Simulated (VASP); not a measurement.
HfMoC2:

```
Hf Mo C
1.0
     3.19142    0.00000    0.00000
     0.00000    3.19142    0.00000
     0.00000    0.00000    4.48516
Hf Mo C
1 1 2
Direct
  0.00000 0.00000 0.00000
  0.50000 0.50000 0.50000
  0.50000 0.50000 0.00000
  0.00000 0.00000 0.50000
```

* Program: VASP 6.6.1
* Task: relaxation of cell and atoms
* Functional: r2SCAN
* Dispersion: D3(BJ)
* Potentials or basis: VASP PAW PBE potentials, release 64 (Hf_pv, Mo_sv, C)
* Cutoff: 600 eV
* k mesh: 8 × 8 × 6
* Occupations: fermi-dirac, width 0.05 eV
* Spin: no spin polarisation

At the start: pressure -6.0 GPa; volume 11.42 Å³/atom.

Problem. How do energy, volume and symmetry change on relaxing?

Solution. Over 11 steps the energy falls by 5.6 meV/atom and the volume is 11.18 Å³/atom (-2.1 %); space group P4/mmm (No. 123, to 0.1 Å) before and after.

Step by step:
```tsv
step	energy change (eV)	largest force (eV/Å)	pressure (GPa)	volume (Å³)
1	0.0000	0.0000	-6.04	45.68
2	0.0580	0.0000	13.96	42.89
3	-0.0216	0.0000	0.25	44.70
4	-0.0216	0.0000	0.39	44.68
5	-0.0220	0.0000	-0.04	44.75
6	-0.0222	0.0000	0.13	44.72
7	-0.0222	0.0000	0.13	44.72
8	-0.0222	0.0000	0.07	44.73
9	-0.0222	0.0000	0.12	44.72
10	-0.0222	0.0000	-0.19	44.77
11	-0.0222	0.0000	0.03	44.73
```

Final structure:
```yaml
crystal:
  lattice:
    - [3.17863, 0.00000, 0.00000]
    - [0.00000, 3.17863, 0.00000]
    - [0.00000, 0.00000, 4.42744]
  atoms:
    - { symbol: Hf, position: [0.00000, 0.00000, 0.00000] }
    - { symbol: Mo, position: [0.50000, 0.50000, 0.50000] }
    - { symbol: C, position: [0.50000, 0.50000, 0.00000] }
    - { symbol: C, position: [0.00000, 0.00000, 0.50000] }
```

Caveat: the highest band is partly filled, so the run has too few bands; the PAW data sets were made with another functional, which shifts forces and pressure a little.

The r2SCAN+D3(BJ) cell relaxation behind this (4 atoms in its input) took 26 min of wall time on one MPI rank of Intel Xeon 8481C. The command was `mpirun -np 1 vasp_std > vasp.out`. The host was shared with other jobs, which can slow a run.
